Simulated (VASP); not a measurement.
Write the native input for VASP 6.6.1 that does the following.

```
Task                   : relaxation of cell and atoms
Functional             : PBE
Potentials or basis    : VASP PAW PBE potentials, release 64 (K_sv, Zn, I)
Cutoff                 : 500 eV
k mesh                 : 2 × 2 × 2
Occupations            : gaussian, width 0.15 eV
Spin                   : no spin polarisation
Dipole correction      : no
Further INCAR settings : ALGO = Normal; EDIFF = 1e-07; IBRION = 2; EDIFFG = -0.08; NSW = 36; ISIF = 3
```

The structure of KZnI3 lies in POSCAR:

```
KZnI3
1.0
    5.7088380900      0.0000000000      0.0000000000
    0.0000000000      5.7088380900      0.0000000000
    0.0000000000      0.0000000000      5.7088380900
K Zn I
1 1 3
Direct
    0.5000000000      0.5000000000      0.5000000000
    0.0000000000      0.0000000000      0.0000000000
    0.0000000000      0.5000000000      0.0000000000
    0.0000000000      0.0000000000      0.5000000000
    0.5000000000      0.0000000000      0.0000000000
```

The cell was generated, and may not be a known phase.

One way to write it, as run:

INCAR

```
SYSTEM = KZnI3
PREC = Accurate
ENCUT = 500
EDIFF = 1E-7
ISMEAR = 0
SIGMA = 0.15
LREAL = .FALSE.
LASPH = .TRUE.
NELM = 120
ALGO = Normal
ISIF = 3
LWAVE = .FALSE.
LCHARG = .FALSE.
GGA = PE
IBRION = 2
NSW = 36
EDIFFG = -0.08
GGA_COMPAT = .FALSE.
NELMIN = 4
```

KPOINTS

```
Automatic mesh
0
G
  2 2 2
  0 0 0
```

Potentials or basis: VASP PAW PBE potentials, release 64 (K_sv, Zn, I).

Command:

```sh
$ cat potpaw_PBE.64/K_sv/POTCAR potpaw_PBE.64/Zn/POTCAR potpaw_PBE.64/I/POTCAR > POTCAR
$ mpirun -np 1 vasp_std > vasp.out
```

It gave:

```yaml
Relaxed_volume: 38.35 Å³/atom
Relaxed_cell: a = 5.766 Å, b = 5.766 Å, c = 5.766 Å, α = 90.00°, β = 90.00°, γ = 90.00°
Space_group_after_relaxing_to_0.1_Å: Pm-3m (No. 221)
Energy_gained_by_relaxing: 3.9 meV/atom
Ionic_steps: 2
Pressure_after_relaxing: 0.2 GPa
Band_gap_on_the_k_mesh: zero (bands 21 and 22 overlap by 0.49 eV)
```

Caveat: the k points lie up to 0.54 Å⁻¹ apart in the final cell; semilocal functionals underestimate gaps, and a narrow one can read as zero; spin-orbit coupling is left out, which moves the levels of the heavy elements.

Wall time 53 s on 1 thread of Intel Xeon 8481C, on a shared host, peak memory 0.27 GiB.
